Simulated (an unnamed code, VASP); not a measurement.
## CsCu16: VASP beside the unnamed code

```
Cu Cs
1.0
     5.10531    0.00000    0.00000
     2.55266    4.42133    0.00000
     0.00000    0.00000   22.75270
Cu Cs
16 1
Direct
  0.00000 0.00000 0.10988
  0.50000 0.00000 0.10988
  0.00000 0.50000 0.10988
  0.50000 0.50000 0.10988
  0.16667 0.16667 0.20148
  0.66667 0.16667 0.20148
  0.16667 0.66667 0.20148
  0.66667 0.66667 0.20148
  0.83200 0.33591 0.29011
  0.33329 0.33335 0.29136
  0.83203 0.83209 0.29014
  0.33587 0.83205 0.29010
  0.00012 0.00010 0.37623
  0.50000 0.99954 0.38185
  0.99942 0.50018 0.38186
  0.50012 0.50034 0.38185
  0.99099 0.99731 0.51092
```

Alike in both runs: task single point; functional PBE; dispersion D3(BJ); k mesh 6 × 6 × 1; occupations methfessel-paxton of order 1, width 0.1 eV; no spin polarisation.

```csv
,VASP,unnamed code
version,VASP 6.6.1,unnamed code
potentials or method,"VASP PAW PBE potentials, release 64 (Cu, Cs_sv)","scalar-relativistic, plane waves, PAW"
plane-wave cutoff (eV),520,550
valence electrons in the cell,185,313
```

The unnamed code gave:

```
rms of the force components (eV/Å) : 0.064
```

Which values does VASP return?

rms of the force components (eV/Å): 0.061.

Atom by atom the forces differ by 0.009 eV/Å (rms over components). VASP's potentials hold 185 valence electrons a cell and the unnamed code's 313, so a difference there can come from the potentials and not from the codes.

Spin-orbit coupling is off throughout.

Cost of the runs:

|  | VASP | unnamed code |
| --- | --- | --- |
| wall time | not given | 14 s |
| run on | 4 cores (one MPI rank each) | 2 threads |
| processor | Intel Xeon Platinum 8488C (Sapphire Rapids) | AMD EPYC 7R13 (Zen 3) |
| GPUs | none | 1 NVIDIA H100 GPU |
| launch command | `mpirun -np 4 vasp_std > vasp.out` | not recorded |

Each run was timed once on a shared host, so it is rough. A run may also have computed things that aren't shown. The unnamed code was a development build. These times show the scale of the cost.
